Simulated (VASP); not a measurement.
A run of VASP 6.6.1:

Contents of POSCAR:

```
Cu
1.0
    0.0000000000      1.7846734884      1.7846734884
    1.7846734884      0.0000000000      1.7846734884
    1.7846734884      1.7846734884      0.0000000000
Cu
1
Direct
    0.0000000000      0.0000000000      0.0000000000
```

Contents of INCAR.step1:

```
PREC     = Accurate       # precision mode
ENCUT    = 660            # plane-wave cutoff, eV
ISMEAR   = -1             # smearing method
SIGMA    = 0.05           # smearing width, eV
LREAL    = F              # projectors in reciprocal space
LASPH    = T              # aspherical terms in the spheres
NELM     = 120            # most SCF steps
NBANDS   = 12             # bands
GGA      = PE             # functional
ALGO     = Normal         # electronic algorithm
EDIFF    = 1E-5           # SCF threshold, eV
LWAVE    = T              # write WAVECAR
LCHARG   = F              # write CHGCAR
GGA_COMPAT= F
```

The input INCAR.step2:

```
PREC     = Accurate       # precision mode
ENCUT    = 660            # plane-wave cutoff, eV
EDIFF    = 1E-6           # SCF threshold, eV
ISMEAR   = -1             # smearing method
SIGMA    = 0.05           # smearing width, eV
LREAL    = F              # projectors in reciprocal space
LASPH    = T              # aspherical terms in the spheres
NELM     = 120            # most SCF steps
ALGO     = Normal         # electronic algorithm
ISIF     = 2              # what is computed and relaxed
LWAVE    = F              # write WAVECAR
LCHARG   = F              # write CHGCAR
METAGGA  = R2SCAN         # meta-GGA
LMIXTAU  = T            
NBANDS   = 12             # bands
ISTART   = 1            
GGA_COMPAT= F
```

KPOINTS

```
Automatic mesh
0
Gamma
  8 8 8
```

Potentials or basis: VASP PAW PBE potentials, release 64 (Cu).

Launch:

```sh
$ cat potpaw_PBE.64/Cu/POTCAR > POTCAR
$ cp INCAR.step1 INCAR
$ mpirun -np 1 vasp_std > vasp.out
$ cp INCAR.step2 INCAR
$ mpirun -np 1 vasp_std > vasp.out
```

Hardware: 1 thread of Intel Xeon 8481C (shared host).

Q: How long does it take, and how much memory?

A: Run time: 18 s on 1 thread of Intel Xeon 8481C (shared host), peak memory 0.14 GiB. Counts: k points 29.
